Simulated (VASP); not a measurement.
# NaCl (Fm-3m) in VASP: single point with PBE+D4

Aim: the single point of NaCl with PBE+D4.

Program: VASP 6.6.1. These are calculated values, not measurements. Logs are shortened: lines on timing, memory, paths and dates and some standing lists are left out, and cuts for length are marked.

## (1) The cell of the first run

It takes space group Fm-3m (No. 225, cubic). The conventional cell has a = 5.520 Å, b = 5.520 Å, c = 5.520 Å, α = 90.00°, β = 90.00°, γ = 90.00°. Within 3.6 Å of Na (site symmetry m-3m) lie 6 Cl at 2.76 Å. Within 3.6 Å of Cl (site symmetry m-3m) lie 6 Na at 2.76 Å.

## (2) Single point, PBE+D4

INCAR

```
SYSTEM = NaCl
PREC = Accurate ; ENCUT = 500
EDIFF = 1E-6 ; ISMEAR = 0
SIGMA = 0.02 ; LREAL = .FALSE.
LASPH = .TRUE. ; NELM = 120
ALGO = Normal ; ISIF = 2
LWAVE = .FALSE. ; LCHARG = .FALSE.
GGA = PE ; IVDW = 13
NBANDS = 14 ; GGA_COMPAT = .FALSE.
```

KPOINTS

```
regular mesh
0
G
  8 8 8
  0 0 0
```

POSCAR

```
NaCl
1.0
    0.0000000000      2.7599028167      2.7599028167
    2.7599028167      0.0000000000      2.7599028167
    2.7599028167      2.7599028167      0.0000000000
Na Cl
1 1
Direct
    0.0000000000      0.0000000000      0.0000000000
    0.5000000000      0.5000000000      0.5000000000
```

Potentials or basis: VASP PAW PBE potentials, release 64 (Na_pv, Cl).

On the command line:

```console
$ cat potpaw_PBE.64/Na_pv/POTCAR potpaw_PBE.64/Cl/POTCAR > POTCAR
$ mpirun -np 1 vasp_std > vasp.out
```

OUTCAR:

```text
SYSTEM = NaCl
   PREC = Accurate
   ENCUT = 500
   EDIFF = 1E-6
   ISMEAR = 0
   LREAL = .FALSE.
   LASPH = .TRUE.
   NELM = 120
   ISIF = 2
   GGA = PE
   IVDW = 13

 ion  position               nearest neighbor table
   1  0.000  0.000  0.000-
   2  0.500  0.500  0.500-

  LATTYP: Found a face centered cubic cell.
 ALAT       =     5.5198056334

  Lattice vectors:

 A1 = (   0.0000000000,   2.7599028167,   2.7599028167)
 A2 = (   2.7599028167,   0.0000000000,   2.7599028167)
 A3 = (   2.7599028167,   2.7599028167,   0.0000000000)

Analysis of symmetry for initial positions (statically):
=====================================================================
 Subroutine PRICEL returns:
 Original cell was already a primitive cell.

 Routine SETGRP: Setting up the symmetry group for a
 face centered cubic supercell.

 Subroutine GETGRP returns: Found 48 space group operations
 (whereof 48 operations were pure point group operations)
 out of a pool of 48 trial point group operations.

The static configuration has the point symmetry O_h .

Analysis of symmetry for dynamics (positions and initial velocities):
=====================================================================
 Subroutine PRICEL returns:
 Original cell was already a primitive cell.

 Routine SETGRP: Setting up the symmetry group for a
 face centered cubic supercell.

 Subroutine GETGRP returns: Found 48 space group operations
 (whereof 48 operations were pure point group operations)
 out of a pool of 48 trial point group operations.

The dynamic configuration has the point symmetry O_h .

 Subroutine INISYM returns: Found 48 space group operations
 (whereof 48 operations are pure point group operations),
 and found     1 'primitive' translations

----------------------------------------------------------------------------------------

                                     Primitive cell

  volume of cell :      42.0447

  direct lattice vectors                    reciprocal lattice vectors
     0.000000000  2.759902817  2.759902817    -0.181165799  0.181165799  0.181165799
     2.759902817  0.000000000  2.759902817     0.181165799 -0.181165799  0.181165799
     2.759902817  2.759902817  0.000000000     0.181165799  0.181165799 -0.181165799

  length of vectors
     3.903091994  3.903091994  3.903091994     0.313788369  0.313788369  0.313788369

  position of ions in fractional coordinates (direct lattice)
     0.000000000  0.000000000  0.000000000
     0.500000000  0.500000000  0.500000000

  ion indices of the primitive-cell ions
   primitive index   ion index
                 1           1
                 2           2

----------------------------------------------------------------------------------------

 KPOINTS: regular mesh

Automatic generation of k-mesh.
 Grid dimensions read from file:
 generate k-points for:    8    8    8

 Generating k-lattice:

  Cartesian coordinates                     Fractional coordinates (reciprocal lattice)
    -0.022645725  0.022645725  0.022645725     0.125000000  0.000000000  0.000000000
     0.022645725 -0.022645725  0.022645725     0.000000000  0.125000000  0.000000000
     0.022645725  0.022645725 -0.022645725     0.000000000  0.000000000  0.125000000

  Length of vectors
     0.039223546  0.039223546  0.039223546

  Shift w.r.t. Gamma in fractional coordinates (k-lattice)
     0.000000000  0.000000000  0.000000000

 Subroutine IBZKPT returns following result:
 ===========================================

 Found     29 irreducible k-points:

 Following reciprocal coordinates:
            Coordinates               Weight
  0.000000  0.000000  0.000000      1.000000
  0.125000  0.000000  0.000000      8.000000
  0.250000  0.000000  0.000000      8.000000
  0.375000  0.000000  0.000000      8.000000
  0.500000  0.000000  0.000000      4.000000
  0.125000  0.125000  0.000000      6.000000
[... 16 lines left out ...]
  0.500000  0.250000  0.125000     48.000000
 -0.375000  0.250000  0.125000     24.000000
 [... further k-points ...]
   k-points           NKPTS =     29   k-points in BZ     NKDIM =     29   number of bands    NBANDS=     14
   number of dos      NEDOS =    301   number of ions     NIONS =      2
   total plane-waves  NPLWV =  21952
   dimension x,y,z NGX =    28 NGY =   28 NGZ =   28
   dimension x,y,z NGXF=    56 NGYF=   56 NGZF=   56
   ions per type =               1   1
   NGX,Y,Z   is equivalent  to a cutoff of  11.93, 11.93, 11.93 a.u.
   NGXF,Y,Z  is equivalent  to a cutoff of  23.85, 23.85, 23.85 a.u.
 SYSTEM =  NaCl
   PREC   = accura    normal or accurate (medium, high low for compatibility)
   ISTART =      0    job   : 0-new  1-cont  2-samecut
   ICHARG =      2    charge: 1-file 2-atom 10-const
   ISPIN  =      1    spin polarized calculation?
   LNONCOLLINEAR =      F non collinear calculations
   LSORBIT =      F    spin-orbit coupling
   LASPH  =      T    aspherical Exc in radial PAW
   ENCUT  =  500.0 eV  36.75 Ry    6.06 a.u.   7.12  7.12  7.12*2*pi/ulx,y,z
   NELM   =    120;   NELMIN=  2; NELMDL= -5     # of ELM steps
   EDIFF  = 0.1E-05   stopping-criterion for ELM
   LREAL  =      F    real-space projection
   EDIFFG = 0.1E-04   stopping-criterion for IOM
   NSW    =      0    number of steps for IOM
   IBRION =     -1    ionic relax: 0-MD 1-quasi-New 2-CG
   NFREE  =      0    steps in history (QN), initial steepest desc. (CG)
   ISIF   =      2    stress and relaxation
   ISYM   =      2    0-nonsym 1-usesym 2-fastsym
   POTIM  = 0.5000    time-step for ionic-motion
   TEBEG  =    0.0;   TEEND  =   0.0 temperature during run
   PSTRESS=    0.0 pullay stress
   NELECT =      14.0000    total number of electrons
   NUPDOWN=      -1.0000    fix difference up-down
   EMIN   =  10.00;   EMAX   =-10.00  energy-range for DOS
   EFERMI =   0.00;   METHOD = LEGACY
   ISMEAR =     0;   SIGMA  =   0.02  broadening in eV -4-tet -1-fermi 0-gaus
   EFERMI_NEDOS =   21; number of points for ismear=-14 and -15
   IALGO  =     38    algorithm
   IMIX   =      4    mixing-type and parameters
     AMIX     =   0.40;   BMIX     =  1.00
     AMIX_MAG =   1.60;   BMIX_MAG =  1.00
  volume/ion in A,a.u.               =      21.02       141.87
  Fermi-wavevector in a.u.,A,eV,Ry     =   1.134698  2.144269 17.518047  1.287540
  Thomas-Fermi vector in A             =   2.271402
   LORBIT       =      0    0 simple, 1 ext, 2 COOP (PROOUT), +10 PAW based schemes
   GGA     = PE    functional components
   LHFCALC =     F    Hartree Fock is set to
   AEXX    =    0.0000 exact exchange contribution
   IVDW    =    13    specifies the selected vdW correction
   LEPSILON=     F    determine dielectric tensor
   LRPA    =     F    only Hartree local field effects (RPA)
 non-spin polarized calculation
 Gauss-broadening in eV      SIGMA  =   0.02
  energy-cutoff  :      500.00
  volume of cell :       42.04
 maximum number of plane-waves:      1090
   NGX = 15   NGY = 15   NGZ = 15

 number of electron      14.0000009 magnetization

 Free energy of the ion-electron system (eV)
  ---------------------------------------------------
  ext. energy  EPLUGINS =         0.00000000
  ---------------------------------------------------
  free energy    TOTEN  =        -6.74428276 eV

  energy without entropy =       -6.74428276  energy(sigma->0) =       -6.74428276

 E-fermi :  -0.1572     XC(G=0):  -8.4464

 val. band max:       -0.3405459267   @ k =   0.0000   0.0000   0.0000
 cond. band min:       5.0273201573   @ k =   0.0000   0.0000   0.0000
 fundamental gap:      5.3678660840
 Fermi energy:        -0.1571777053

 k-point     1 :       0.0000    0.0000    0.0000
  band No.  band energies     occupation
      1     -21.0429      2.00000
      2     -21.0429      2.00000
      3     -21.0429      2.00000
      4     -13.1547      2.00000
      5      -0.3405      2.00000
      6      -0.3405      2.00000
      7      -0.3405      2.00000
      8       5.0273      0.00000
      9      10.8396      0.00000
     10      10.8396      0.00000
     11      10.8396      0.00000
     12      13.0871      0.00000
     13      13.0871      0.00000
     14      14.8014      0.00000

 k-point     2 :       0.1250    0.0000    0.0000
  band No.  band energies     occupation
      1     -21.0488      2.00000
      2     -21.0433      2.00000
      3     -21.0433      2.00000
      4     -13.0982      2.00000
      5      -0.7472      2.00000
      6      -0.3873      2.00000
      7      -0.3873      2.00000
      8       5.5493      0.00000
      9      10.3078      0.00000
     10      11.0491      0.00000
     11      11.0491      0.00000
     12      12.8495      0.00000
     13      12.8495      0.00000
     14      15.7937      0.00000

 k-point     3 :       0.2500    0.0000    0.0000
  band No.  band energies     occupation
      1     -21.0629      2.00000
      2     -21.0442      2.00000
      3     -21.0442      2.00000
      4     -12.9572      2.00000
      5      -1.5501      2.00000
      6      -0.4964      2.00000
      7      -0.4964      2.00000
      8       6.5241      0.00000
      9       9.8336      0.00000
     10      11.1842      0.00000
     11      11.1842      0.00000
     12      13.0884      0.00000
     13      13.0884      0.00000
     14      15.7954      0.00000

 k-point     4 :       0.3750    0.0000    0.0000
  band No.  band energies     occupation
      1     -21.0768      2.00000
      2     -21.0452      2.00000
      3     -21.0452      2.00000
      4     -12.8094      2.00000
      5      -2.2156      2.00000
      6      -0.6004      2.00000
      7      -0.6004      2.00000
      8       6.9990      0.00000
      9      10.3054      0.00000
     10      10.9207      0.00000
     11      10.9207      0.00000
     12      14.4967      0.00000
     13      14.4967      0.00000
     14      15.2358      0.00000

 k-point     5 :       0.5000    0.0000    0.0000
  band No.  band energies     occupation
      1     -21.0826      2.00000
      2     -21.0456      2.00000
      3     -21.0456      2.00000
      4     -12.7459      2.00000
      5      -2.4669      2.00000
      6      -0.6421      2.00000
      7      -0.6421      2.00000
      8       7.0454      0.00000
      9      10.7869      0.00000
     10      10.7869      0.00000
     11      10.8238      0.00000
[... 276 lines left out ...]
 k-point    22 :       0.3750    0.2500    0.1250
  band No.  band energies     occupation
      1     -21.0649      2.00000
      2     -21.0501      2.00000
      3     -21.0459      2.00000
      4     -12.8660      2.00000
      5      -1.7151      2.00000
      6      -0.8604      2.00000
      7      -0.6255      2.00000
      8       7.4355      0.00000
      9       9.0670      0.00000
     10      10.4113      0.00000
     11      12.0948      0.00000
     12      12.4206      0.00000
     13      14.6845      0.00000
     14      18.2812      0.00000

 k-point    23 :       0.5000    0.2500    0.1250
  band No.  band energies     occupation
      1     -21.0717      2.00000
      2     -21.0529      2.00000
      3     -21.0474      2.00000
      4     -12.7564      2.00000
      5      -2.0372      2.00000
      6      -1.1060      2.00000
      7      -0.7456      2.00000
      8       8.0710      0.00000
      9       9.4627      0.00000
     10       9.7767      0.00000
     11      11.8211      0.00000
     12      13.6647      0.00000
     13      16.2079      0.00000
     14      16.5357      0.00000

 k-point    24 :      -0.3750    0.2500    0.1250
  band No.  band energies     occupation
      1     -21.0746      2.00000
      2     -21.0535      2.00000
      3     -21.0485      2.00000
      4     -12.7100      2.00000
      5      -2.1677      2.00000
      6      -1.1931      2.00000
      7      -0.8043      2.00000
      8       8.1536      0.00000
      9       9.4635      0.00000
     10      10.2034      0.00000
     11      11.6293      0.00000
     12      14.3460      0.00000
     13      15.7063      0.00000
     14      16.6824      0.00000

 [... further k-points ...]

------------------------ aborting loop because EDIFF is reached ----------------------------------------

  DFT-D4 for vdW energy calculation

  Edisp (eV):   -0.21027

  FORCE on cell =-STRESS in cart. coord.  units (eV):
  Direction    XX          YY          ZZ          XY          YZ          ZX
  --------------------------------------------------------------------------------------
  -------------------------------------------------------------------------------------
  Total       0.47304     0.47304     0.47304     0.00000     0.00000    -0.00000
  in kB      18.02590    18.02590    18.02590     0.00000     0.00000    -0.00000
  external pressure =       18.03 kB  Pullay stress =        0.00 kB

 VOLUME and BASIS-vectors are now :
 -----------------------------------------------------------------------------
  energy-cutoff  :      500.00
  volume of cell :       42.04
      direct lattice vectors                 reciprocal lattice vectors
     0.000000000  2.759902817  2.759902817    -0.181165799  0.181165799  0.181165799
     2.759902817  0.000000000  2.759902817     0.181165799 -0.181165799  0.181165799
     2.759902817  2.759902817  0.000000000     0.181165799  0.181165799 -0.181165799

 POSITION                                       TOTAL-FORCE (eV/Angst)
 -----------------------------------------------------------------------------------
      0.00000      0.00000      0.00000        -0.000000     -0.000000      0.000000
      2.75990      2.75990      2.75990         0.000000      0.000000     -0.000000
 -----------------------------------------------------------------------------------
    total drift:                                0.000000      0.000000      0.000000

  FREE ENERGIE OF THE ION-ELECTRON SYSTEM (eV)
  ---------------------------------------------------
  free  energy   TOTEN  =        -6.9545559019 eV

  energy  without entropy=       -6.9545559019  energy(sigma->0) =       -6.95455590
```

Run time: 8.2 s. Hardware: 1 thread of Intel Xeon 8481C, shared host; peak memory 0.15 GiB.

Results:

```
Free energy                : -6.9546 eV
Pressure                   : 1.8 GPa
Band gap on the k mesh     : 5.37 eV
Dispersion energy per atom : -0.105 eV
```

Levels at points of the mesh, in eV from the valence-band top:
```tsv
k point	band 3	band 4	band 5	band 6	band 7	band 8	band 9	band 10	band 11	band 12
(0.00, 0.00, 0.00)	-20.70	-12.81	0.00	0.00	0.00	5.37	11.18	11.18	11.18	13.43
(0.50, 0.00, 0.00)	-20.71	-12.41	-2.13	-0.30	-0.30	7.39	11.13	11.13	11.16	15.42
(0.50, 0.50, 0.00)	-20.71	-12.36	-1.83	-0.66	-0.66	7.72	8.02	11.79	15.37	15.37
```
